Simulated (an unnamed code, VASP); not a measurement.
One calculation of Al24H2O37, two programs

```
Al O H
1.0
     9.51800    0.00000    0.00000
    -4.75900    8.24283    0.00000
     0.00000    0.00000   21.50635
Al O H
24 37 2
Direct
  0.00000 0.00000 0.21692
  0.33636 0.16433 0.30030
  0.99442 0.99722 0.35176
  0.33333 0.16667 0.11625
  0.16667 0.33333 0.19418
  0.16556 0.33733 0.31609
  0.00000 0.50000 0.21692
  0.33424 0.66531 0.30571
  0.99753 0.50081 0.36376
  0.33333 0.66667 0.11625
  0.16667 0.83333 0.19418
  0.16579 0.83320 0.31805
  0.50000 0.00000 0.21692
  0.83196 0.16800 0.30588
  0.50059 0.00064 0.36384
  0.83333 0.16667 0.11625
  0.66667 0.33333 0.19418
  0.66353 0.33572 0.31742
  0.50000 0.50000 0.21692
  0.82654 0.66341 0.30526
  0.51600 0.51808 0.39211
  0.83333 0.66667 0.11625
  0.66667 0.83333 0.19418
  0.66173 0.82827 0.31734
  0.15312 0.00000 0.15521
  0.00000 0.15312 0.15521
  0.34688 0.34688 0.15521
  0.49133 0.17423 0.35799
  0.33142 0.32842 0.36246
  0.18121 0.01194 0.35740
  0.00978 0.33407 0.25795
  0.16607 0.17650 0.25926
  0.32026 0.48458 0.25819
  0.15312 0.50000 0.15521
  0.00000 0.65312 0.15521
  0.34688 0.84688 0.15521
  0.49218 0.66912 0.35695
  0.32468 0.82095 0.35894
  0.17776 0.50514 0.35894
  0.00998 0.83749 0.26000
  0.16438 0.67686 0.25845
  0.32184 0.98679 0.25711
  0.65312 0.00000 0.15521
  0.50000 0.15312 0.15521
  0.84688 0.34688 0.15521
  0.99871 0.17805 0.35878
  0.82192 0.32028 0.35916
  0.67994 0.00422 0.35881
  0.50939 0.33196 0.25666
  0.66422 0.17610 0.25845
  0.82265 0.48870 0.25798
  0.65312 0.50000 0.15521
  0.50000 0.65312 0.15521
  0.84688 0.84688 0.15521
  0.99329 0.67643 0.35924
  0.82015 0.81655 0.35917
  0.67335 0.50491 0.35660
  0.51137 0.83530 0.25801
  0.66672 0.68011 0.25573
  0.82849 0.99147 0.26035
  0.49091 0.48843 0.47170
  0.28979 0.25520 0.39810
  0.57922 0.49251 0.49516
```

Alike in both runs: task single point; functional PBE; dispersion D3(BJ); k mesh 1 × 1 × 1; occupations gaussian, width 0.4 eV; no spin polarisation.

|  | VASP | unnamed code |
| --- | --- | --- |
| version | VASP 6.6.1 | unnamed code |
| potentials or method | VASP PAW PBE potentials, release 64 (Al, O, H) | scalar-relativistic, plane waves, PAW |
| plane-wave cutoff (eV) | 520 | 420 |
| valence electrons in the cell | 296 | 296 |

|  | VASP | unnamed code | unnamed code less VASP |
| --- | --- | --- | --- |
| rms of the force components (eV/Å) | 1.093 | 1.099 | +0.0064 |

Cost of the runs:

- unnamed code: 2.5 s of wall time on 1 NVIDIA H100 GPU, with 4 threads of an AMD EPYC 7R13 (Zen 3).

Each time is that of a single run on a shared host, so it is rough. A run may also have computed things that aren't shown. The unnamed code was a development build. These times show the scale of the cost.
